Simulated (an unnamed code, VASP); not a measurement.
One calculation of C, two programs

```
C
1.0
     0.00000    1.81015    1.72990
     1.81015    0.00000    1.72990
     1.81015    1.81015    0.00000
C
2
Direct
  0.50000 0.50000 0.50000
  0.75000 0.75000 0.75000
```

Change from the starting cell: strain +0.015 along x and y, -0.030 along z, atoms carried along.

Alike in both runs: task single point; functional r2SCAN; k mesh 12 × 12 × 12; occupations gaussian, width 0.05 eV; no spin polarisation.

|  | VASP | unnamed code |
| --- | --- | --- |
| version | VASP 6.6.1 | unnamed code |
| potentials or method | VASP PAW PBE potentials, release 64 (C_h) | scalar-relativistic, plane waves, PAW |
| plane-wave cutoff (eV) | 1430 | 500 |
| valence electrons in the cell | 8 | 8 |

```tsv
	VASP	unnamed code	unnamed code less VASP
gap on the k mesh at the Fermi level (eV)	3.19	3.19	-0.001
least direct gap on the mesh (eV)	5.04	5.04	+0.002
pressure (GPa)	-2.7	-2.1	+0.63
traceless stress, the component that is largest in VASP (GPa)	28.46	28.40	-0.066
```

VASP's potentials were made for PBE, not for r2SCAN. With one functional, cell and mesh, what is left measures potentials, basis and numerics.
